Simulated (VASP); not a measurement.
Runs of VASP 6.6.1 on Os. The structure is that of space group Fd-3m (No. 227), or close to it. The cells are those of the table. This isn't the form of Os at room conditions, which is hcp.

```tsv
cell	k mesh	gap on the mesh (eV)	pressure (GPa)
a = 4.004 Å, angles 60.0°, 2 atoms	11 × 11 × 11	none	-15.0
a = 4.052 Å, angles 60.0°, 2 atoms	11 × 11 × 11	none	-19.9
a = 3.795 Å, angles 60.0°, 2 atoms	11 × 11 × 11	none	(b)
a = 3.902 Å, angles 60.0°, 2 atoms	16 × 16 × 16	none	-1.1
a = 3.739 Å, angles 60.0°, 2 atoms	11 × 11 × 11	none	(a)
a = 3.902 Å, angles 60.0°, 2 atoms	11 × 11 × 11	none	-1.1
a = 3.902 Å, angles 60.0°, 2 atoms	10 × 10 × 10	none	-1.1
a = 3.849 Å, angles 60.0°, 2 atoms	11 × 11 × 11	none	8.5
a = 3.953 Å, angles 60.0°, 2 atoms	11 × 11 × 11	none	-8.8
```

Alike in all rows: task single point; level r2SCAN; potentials or basis VASP PAW PBE potentials, release 64 (Os); no spin polarisation; cutoff (eV) 520; smearing fermi-dirac 0.1 eV.

Task: Estimate the missing entries.

Result: (a) 35.3; (b) 20.5.

Caveats: the PAW data sets were made with another functional, which shifts forces and pressure a little; spin-orbit coupling is left out, which moves the levels of the heavy elements; the cell stands under tension (at least some runs); the cell stands under pressure (at least some runs).

A k mesh can miss the band edges, and the runs leave out spin-orbit coupling on Os.

A gap of «none» marks levels without a gap at the run's occupations.

Timing: 9 timed runs behind this (r2SCAN single point; inputs of 2 atoms) took 78 s to 5.1 min of wall time each (median 95 s), on one MPI rank of various AMD EPYC and Intel Xeon processors. Launch command: `mpirun -np 1 vasp_std > vasp.out`. The hosts were shared, so the times are rough.
